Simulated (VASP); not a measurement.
# C (P-1) in VASP: single point with PBE

Aim: the single point of C with PBE.

Program: VASP 6.6.1. These are calculated values, not measurements. Logs are shortened: lines on timing, memory, paths and dates and some standing lists are left out, and cuts for length are marked.

### 1 The cell of the first run

The typed cell holds 12 atoms: a = 2.478 Å, b = 2.352 Å, c = 12.219 Å, α = 87.47°, β = 83.42°, γ = 114.97°.

### 2 Single point, PBE

Contents of INCAR:

```
  PREC = Accurate
  ENCUT = 520
  EDIFF = 1E-6
  ISMEAR = 0
  SIGMA = 0.05
  LREAL = False
  LASPH = True
  NELM = 60
  ALGO = Normal
  ISIF = 2
  LWAVE = False
  LCHARG = True
  GGA = PE
  LELF = True
  LVHAR = True
  NBANDS = 36
```

Contents of KPOINTS:

```
regular mesh
0
Gamma
  12 12 2
```

Contents of POSCAR:

```
C
1.0
    2.4701348328      0.1386300161      0.1386300161
   -1.1150103007      2.0698845080      0.0507421076
    0.6836011873      0.6836011873     12.1805302466
C
12
Direct
    0.0000000000      0.0000000000      0.1868593266
    0.0000000000      0.0000000000      0.6868593266
    0.0000000000      0.0000000000      0.3131406734
    0.0000000000      0.0000000000      0.8131406734
    0.3333333333      0.6666666667      0.5207665411
    0.6666666667      0.3333333333      0.0207665411
    0.3333333333      0.6666666667      0.9792334589
    0.6666666667      0.3333333333      0.4792334589
    0.3333333333      0.6666666667      0.6450950823
    0.6666666667      0.3333333333      0.1450950823
    0.3333333333      0.6666666667      0.8549049177
    0.6666666667      0.3333333333      0.3549049177
```

Potentials or basis: VASP PAW PBE potentials, release 64 (C).

On the command line:

```bash
$ cat potpaw_PBE.64/C/POTCAR > POTCAR
$ mpirun -np 1 vasp_std > vasp.out
```

OUTCAR:

```text
PREC = Accurate
   ENCUT = 520
   EDIFF = 1E-6
   ISMEAR = 0
   LREAL = False
   LASPH = True
   NELM = 60
   ISIF = 2
   GGA = PE

 ion  position               nearest neighbor table
   1  0.000  0.000  0.187-  10 1.47  10 1.51   3 1.54  10 1.57
   2  0.000  0.000  0.687-   9 1.43   9 1.46   4 1.54   9 1.66
   3  0.000  0.000  0.313-  12 1.43  12 1.46   1 1.54  12 1.66
   4  0.000  0.000  0.813-  11 1.47  11 1.51   2 1.54  11 1.57
   5  0.333  0.667  0.521-   8 1.43   8 1.46   9 1.52   8 1.65
   6  0.667  0.333  0.021-   7 1.47   7 1.51  10 1.52   7 1.57
   7  0.333  0.667  0.979-   6 1.47   6 1.51  11 1.52   6 1.57
   8  0.667  0.333  0.479-   5 1.43   5 1.46  12 1.52   5 1.65
   9  0.333  0.667  0.645-   2 1.43   2 1.46   5 1.52   2 1.66
  10  0.667  0.333  0.145-   1 1.47   1 1.51   6 1.52   1 1.57
  11  0.333  0.667  0.855-   4 1.47   4 1.51   7 1.52   4 1.57
  12  0.667  0.333  0.355-   3 1.43   3 1.46   8 1.52   3 1.66

  LATTYP: Found a triclinic cell.
 ALAT       =     2.3516472118
 B/A-ratio  =     1.1047703690
 C/A-ratio  =     5.1818554118
 COS(alpha) =     0.0335762497
 COS(beta)  =     0.1301975636
 COS(gamma) =     0.5024839620

  Lattice vectors:

 A1 = (   1.1150103007,  -2.0698845080,  -0.0507421076)
 A2 = (  -1.3551245321,  -2.2085145241,  -0.1893721237)
 A3 = (   1.7865336455,  -0.5449711712, -12.0419002305)

Analysis of symmetry for initial positions (statically):
=====================================================================
 Subroutine PRICEL returns:
 Original cell was already a primitive cell.

 Routine SETGRP: Setting up the symmetry group for a
 triclinic supercell.

 Subroutine GETGRP returns: Found  2 space group operations
 (whereof  2 operations were pure point group operations)
 out of a pool of  2 trial point group operations.

The static configuration has the point symmetry S_2 .

Analysis of symmetry for dynamics (positions and initial velocities):
=====================================================================
 Subroutine PRICEL returns:
 Original cell was already a primitive cell.

 Routine SETGRP: Setting up the symmetry group for a
 triclinic supercell.

 Subroutine GETGRP returns: Found  2 space group operations
 (whereof  2 operations were pure point group operations)
 out of a pool of  2 trial point group operations.

The dynamic configuration has the point symmetry S_2 .

 Subroutine INISYM returns: Found  2 space group operations
 (whereof  2 operations are pure point group operations),
 and found     1 'primitive' translations

----------------------------------------------------------------------------------------

                                     Primitive cell

  volume of cell :      63.7779

  direct lattice vectors                    reciprocal lattice vectors
     2.470134833  0.138630016  0.138630016     0.394770332  0.213492675 -0.034137210
    -1.115010301  2.069884508  0.050742108    -0.024990172  0.470269598 -0.024990172
     0.683601187  0.683601187 12.180530247    -0.004388886 -0.004388886  0.082590862

  length of vectors
     2.477902874  2.351647212 12.218835389     0.450097864  0.471595708  0.082823760

  position of ions in fractional coordinates (direct lattice)
     0.000000000  1.000000000  0.186859327
     0.000000000  1.000000000  0.686859327
     0.000000000  1.000000000  0.313140673
     0.000000000  1.000000000  0.813140673
     0.333333333  0.666666667  0.520766541
     0.666666667  0.333333333  0.020766541
     0.333333333  0.666666667  0.979233459
     0.666666667  0.333333333  0.479233459
     0.333333333  0.666666667  0.645095082
     0.666666667  0.333333333  0.145095082
     0.333333333  0.666666667  0.854904918
     0.666666667  0.333333333  0.354904918

  ion indices of the primitive-cell ions
   primitive index   ion index
                 1           1
                 2           2
                 3           3
                 4           4
                 5           5
                 6           6
                 7           7
                 8           8
                 9           9
                10          10
                11          11
                12          12

----------------------------------------------------------------------------------------

 KPOINTS: regular mesh

Automatic generation of k-mesh.
 Grid dimensions read from file:
 generate k-points for:   12   12    2

 Generating k-lattice:

  Cartesian coordinates                     Fractional coordinates (reciprocal lattice)
     0.032897528  0.017791056 -0.002844767     0.083333333 -0.000000000  0.000000000
    -0.002082514  0.039189133 -0.002082514    -0.000000000  0.083333333  0.000000000
    -0.002194443 -0.002194443  0.041295431     0.000000000  0.000000000  0.500000000

  Length of vectors
     0.037508155  0.039299642  0.041411880

  Shift w.r.t. Gamma in fractional coordinates (k-lattice)
     0.000000000  0.000000000  0.000000000

 Subroutine IBZKPT returns following result:
 ===========================================

 Found    148 irreducible k-points:

 Following reciprocal coordinates:
            Coordinates               Weight
  0.000000  0.000000  0.000000      1.000000
  0.083333 -0.000000  0.000000      2.000000
  0.166667 -0.000000  0.000000      2.000000
  0.250000 -0.000000  0.000000      2.000000
  0.333333 -0.000000  0.000000      2.000000
  0.416667 -0.000000  0.000000      2.000000
[... 16 lines left out ...]
  0.250000  0.166667  0.000000      2.000000
  0.333333  0.166667  0.000000      2.000000
 [... further k-points ...]
   k-points           NKPTS =    148   k-points in BZ     NKDIM =    148   number of bands    NBANDS=     36
   number of dos      NEDOS =    301   number of ions     NIONS =     12
   total plane-waves  NPLWV =  31104
   dimension x,y,z NGX =    18 NGY =   18 NGZ =   96
   dimension x,y,z NGXF=    36 NGYF=   36 NGZF=  192
   ions per type =              12
   NGX,Y,Z   is equivalent  to a cutoff of  12.08, 12.72, 13.06 a.u.
   NGXF,Y,Z  is equivalent  to a cutoff of  24.15, 25.45, 26.12 a.u.
 SYSTEM =  unknown system
   PREC   = accura    normal or accurate (medium, high low for compatibility)
   ISTART =      0    job   : 0-new  1-cont  2-samecut
   ICHARG =      2    charge: 1-file 2-atom 10-const
   ISPIN  =      1    spin polarized calculation?
   LNONCOLLINEAR =      F non collinear calculations
   LSORBIT =      F    spin-orbit coupling
   LASPH  =      T    aspherical Exc in radial PAW
   ENCUT  =  520.0 eV  38.22 Ry    6.18 a.u.   4.61  4.37 22.72*2*pi/ulx,y,z
   NELM   =     60;   NELMIN=  2; NELMDL= -5     # of ELM steps
   EDIFF  = 0.1E-05   stopping-criterion for ELM
   LREAL  =      F    real-space projection
   EDIFFG = 0.1E-04   stopping-criterion for IOM
   NSW    =      0    number of steps for IOM
   IBRION =     -1    ionic relax: 0-MD 1-quasi-New 2-CG
   NFREE  =      0    steps in history (QN), initial steepest desc. (CG)
   ISIF   =      2    stress and relaxation
   ISYM   =      2    0-nonsym 1-usesym 2-fastsym
   POTIM  = 0.5000    time-step for ionic-motion
   TEBEG  =    0.0;   TEEND  =   0.0 temperature during run
   PSTRESS=    0.0 pullay stress
   NELECT =      48.0000    total number of electrons
   NUPDOWN=      -1.0000    fix difference up-down
   EMIN   =  10.00;   EMAX   =-10.00  energy-range for DOS
   EFERMI =   0.00;   METHOD = LEGACY
   ISMEAR =     0;   SIGMA  =   0.05  broadening in eV -4-tet -1-fermi 0-gaus
   EFERMI_NEDOS =   21; number of points for ismear=-14 and -15
   IALGO  =     38    algorithm
   IMIX   =      4    mixing-type and parameters
     AMIX     =   0.40;   BMIX     =  1.00
     AMIX_MAG =   1.60;   BMIX_MAG =  1.00
  volume/ion in A,a.u.               =       5.31        35.87
  Fermi-wavevector in a.u.,A,eV,Ry     =   1.489128  2.814043 30.170938  2.217501
  Thomas-Fermi vector in A             =   2.602075
   LORBIT       =      0    0 simple, 1 ext, 2 COOP (PROOUT), +10 PAW based schemes
   GGA     = PE    functional components
   LHFCALC =     F    Hartree Fock is set to
   AEXX    =    0.0000 exact exchange contribution
   IVDW    =     0    specifies the selected vdW correction
   LEPSILON=     F    determine dielectric tensor
   LRPA    =     F    only Hartree local field effects (RPA)
 non-spin polarized calculation
 Gauss-broadening in eV      SIGMA  =   0.05
  energy-cutoff  :      520.00
  volume of cell :       63.78
 maximum number of plane-waves:      1744
   NGX =  9   NGY =  9   NGZ = 45

 number of electron      48.0000006 magnetization

 Free energy of the ion-electron system (eV)
  ---------------------------------------------------
  ext. energy  EPLUGINS =         0.00000000
  ---------------------------------------------------
  free energy    TOTEN  =      -104.49503465 eV

  energy without entropy =     -104.49503465  energy(sigma->0) =     -104.49503465

 E-fermi :  11.8910     XC(G=0): -13.5968

 val. band max:       11.5940677902   @ k =   0.0000   0.0000   0.0000
 cond. band min:      13.6851365648   @ k =   0.5000  -0.0000   0.5000
 fundamental gap:      2.0910687746
 Fermi energy:        11.8909637226

 k-point     1 :       0.0000    0.0000    0.0000
  band No.  band energies     occupation
      1     -11.7208      2.00000
      2     -10.9542      2.00000
      3     -10.8706      2.00000
      4      -8.5759      2.00000
      5      -8.5083      2.00000
      6      -5.5403      2.00000
[... 28 lines left out ...]
     35      19.1702      0.00000
     36      19.4369      0.00000
[... 866 lines left out ...]
      6      -3.0730      2.00000
[... 28 lines left out ...]
     35      22.8730      0.00000
     36      23.1312      0.00000

 [... further k-points ...]

------------------------ aborting loop because EDIFF is reached ----------------------------------------

  FORCE on cell =-STRESS in cart. coord.  units (eV):
  Direction    XX          YY          ZZ          XY          YZ          ZX
  --------------------------------------------------------------------------------------
  -------------------------------------------------------------------------------------
  Total       16.5854411     18.1447343     16.1954949    -27.0031074    -23.1658484    -23.4915404
  in kB      416.6464878    455.8178350    406.8505639   -678.3509607   -581.9543377   -590.1361187
  external PRESSURE =     426.4382955 kB  Pullay stress =       0.0000000 kB

 VOLUME and BASIS-vectors are now :
 -----------------------------------------------------------------------------
  energy-cutoff  :      520.00
  volume of cell :       63.78
      direct lattice vectors                 reciprocal lattice vectors
     2.470134833  0.138630016  0.138630016     0.394770332  0.213492675 -0.034137210
    -1.115010301  2.069884508  0.050742108    -0.024990172  0.470269598 -0.024990172
     0.683601187  0.683601187 12.180530247    -0.004388886 -0.004388886  0.082590862

 POSITION                                       TOTAL-FORCE (eV/Angst)
 -----------------------------------------------------------------------------------
      0.12774      0.12774      2.27605        -0.062370     -0.505148      0.149866
      0.46954      0.46954      8.36631        -0.654277      0.053787      0.897520
      0.21406      0.21406      3.81422         0.654277     -0.053787     -0.897520
      0.55586      0.55586      9.90448         0.062370      0.505148     -0.149866
      0.43603      1.78213      6.42325        -0.666991      0.214190      0.739775
      1.28928      0.79658      0.36228         0.279794     -0.329558      0.139508
      0.74944      2.09554     12.00762        -0.279794      0.329558     -0.139508
      1.60269      1.10999      5.94665         0.666991     -0.214190     -0.739775
      0.52103      1.86712      7.93764         0.629842     -0.213356     -0.671553
      1.37427      0.88157      1.87667        -0.247112      0.315474     -0.058454
      0.66445      2.01055     10.49323         0.247112     -0.315474      0.058454
      1.51770      1.02499      4.43226        -0.629842      0.213356      0.671553
 -----------------------------------------------------------------------------------
    total drift:                                0.000000     -0.000000      0.000000

  FREE ENERGIE OF THE ION-ELECTRON SYSTEM (eV)
  ---------------------------------------------------
  free  energy   TOTEN  =      -104.4950346454 eV

  energy  without entropy=     -104.4950346454  energy(sigma->0) =     -104.49503465
```

Run time: 8.4 min. Hardware: 1 thread of AMD EPYC 7R13, shared host; peak memory 0.32 GiB.

Results:

| Property | Result |
| --- | --- |
| Free energy | -104.4950 eV |
| Pressure | 42.6 GPa |
| Largest force | 1.112 eV/Å |
| Band gap on the k mesh | 2.09 eV (least direct gap 2.32 eV) |

Forces in eV/Å, atoms in the order of the input:
```
C   -0.062 -0.505  0.150
C   -0.654  0.054  0.898
C    0.654 -0.054 -0.898
C    0.062  0.505 -0.150
C   -0.667  0.214  0.740
C    0.280 -0.330  0.140
C   -0.280  0.330 -0.140
C    0.667 -0.214 -0.740
C    0.630 -0.213 -0.672
C   -0.247  0.315 -0.058
C    0.247 -0.315  0.058
C   -0.630  0.213  0.672
```

Stress tensor (GPa, compression positive):
```
 41.66 -67.84 -59.01
-67.84  45.58 -58.20
-59.01 -58.20  40.69
```

Levels at points of the mesh, in eV from the valence-band top:
```tsv
k point	band 22	band 23	band 24	band 25	band 26	band 27
(0.00, 0.00, 0.00)	-1.04	-0.25	0.00	2.32	3.76	4.41
(0.50, 0.00, 0.00)	-3.80	-3.08	-2.50	2.36	4.40	6.25
(0.00, 0.50, 0.00)	-4.75	-4.19	-2.78	3.47	4.02	4.78
(0.50, 0.50, 0.00)	-5.62	-5.15	-3.59	2.16	2.93	3.02
(0.00, 0.00, 0.50)	-1.18	-0.84	-0.30	2.42	3.63	4.60
(0.50, 0.00, 0.50)	-3.56	-2.73	-2.73	2.09	5.23	5.99
(0.00, 0.50, 0.50)	-4.93	-4.04	-2.75	3.27	4.11	4.43
(0.50, 0.50, 0.50)	-5.64	-4.66	-3.62	2.32	2.43	3.74
```

Caveat: the cell stands under pressure; forces of over 1 eV/Å act on the atoms, so gaps and moduli don't describe the material at rest. A k mesh can miss the band edges.
